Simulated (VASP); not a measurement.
Input of a VASP 6.6.1 run:

Contents of INCAR:

```
PREC     = Accurate       # precision mode
ENCUT    = 520            # plane-wave cutoff, eV
EDIFF    = 1E-7           # SCF threshold, eV
ISMEAR   = -1             # smearing method
SIGMA    = 0.05           # smearing width, eV
LREAL    = Auto         
LASPH    = T              # aspherical terms in the spheres
NELM     = 100            # most SCF steps
ALGO     = Normal         # electronic algorithm
ISIF     = 2              # what is computed and relaxed
LWAVE    = F              # write WAVECAR
LCHARG   = F              # write CHGCAR
GGA      = PE             # functional
IVDW     = 12             # dispersion correction
NBANDS   = 66             # bands
```

KPOINTS

```
regular mesh
0
Gamma
  1 1 1
```

The input POSCAR:

```
CO
1.0
    7.7417530000      0.0000000000      0.0000000000
    0.0000000000      7.7417530000      0.0000000000
    0.0000000000      0.0000000000      7.7417530000
O C
10 10
Direct
    0.9233438473      0.3085864403      0.8269315748
    0.3886199934      0.8631249279      0.9223104896
    0.8326537930      0.6665157103      0.5580519037
    0.6178833140      0.5353180346      0.1123776488
    0.1728161568      0.9992698036      0.5989082834
    0.8528042680      0.1349048465      0.1448509143
    0.6123419334      1.1266440559      0.4823455360
    0.4496785160      0.4830818033      0.6216421526
    0.3017016947      0.2199114335      0.1382374250
    1.0986529795      0.6391058976      0.1504310458
    1.0625887961      0.3366550186      0.7869664661
    0.5272449276      0.8489679275      0.8758352275
    0.9130490213      0.6820548266      0.6802852016
    0.6521262045      0.6431618265      0.2046435736
    0.2012205763      0.9001062163      0.4954691786
    0.7168918977      0.1308230836      0.0868407969
    0.5714855537      0.9845186226      0.4714306953
    0.3534599980      0.5179834593      0.5174538635
    0.2987178744      0.2078598994      0.2838246066
    1.0037649096      0.7321726746      0.0901475415
```

Potentials or basis: VASP PAW PBE potentials, release 64 (O, C).

Run with:

```console
$ cat potpaw_PBE.64/O/POTCAR potpaw_PBE.64/C/POTCAR > POTCAR
$ mpirun -np 1 vasp_gam > vasp.out
```

Problem. What does it give for the largest force?

Solution. 1.663 eV/Å.

Problem. Estimate the pressure.

Solution. 1.5 GPa.

Problem. Estimate the dispersion energy per atom.

Solution. -0.060 eV.

Forces on the atoms (eV/Å):
```
O   -0.087 -0.043 -0.083
O   -0.687  0.063  0.214
O   -0.266 -0.081 -0.345
O   -0.406 -1.285 -0.975
O   -0.374  0.907  1.204
O   -0.160 -0.018  0.005
O    0.039 -0.505  0.054
O    1.041 -0.298  1.108
O   -0.011  0.133 -1.416
O    1.081 -1.097  0.617
C    0.152  0.024 -0.012
C    0.624 -0.018 -0.311
C    0.236  0.091  0.338
C    0.315  1.185  0.967
C    0.227 -0.906 -1.088
C    0.207 -0.061  0.115
C    0.217  0.475  0.166
C   -0.983  0.303 -1.061
C   -0.181  0.029  1.112
C   -0.983  1.101 -0.611
```

Caveat: the k points lie up to 0.81 Å⁻¹ apart, too coarse for converged energies, forces and pressures.

Run time: the PBE+D3(BJ) single point behind this (20 atoms in its input) took 36 s on one MPI rank of Intel Xeon 6975P-C (Granite Rapids). The host was shared, so the time is rough.
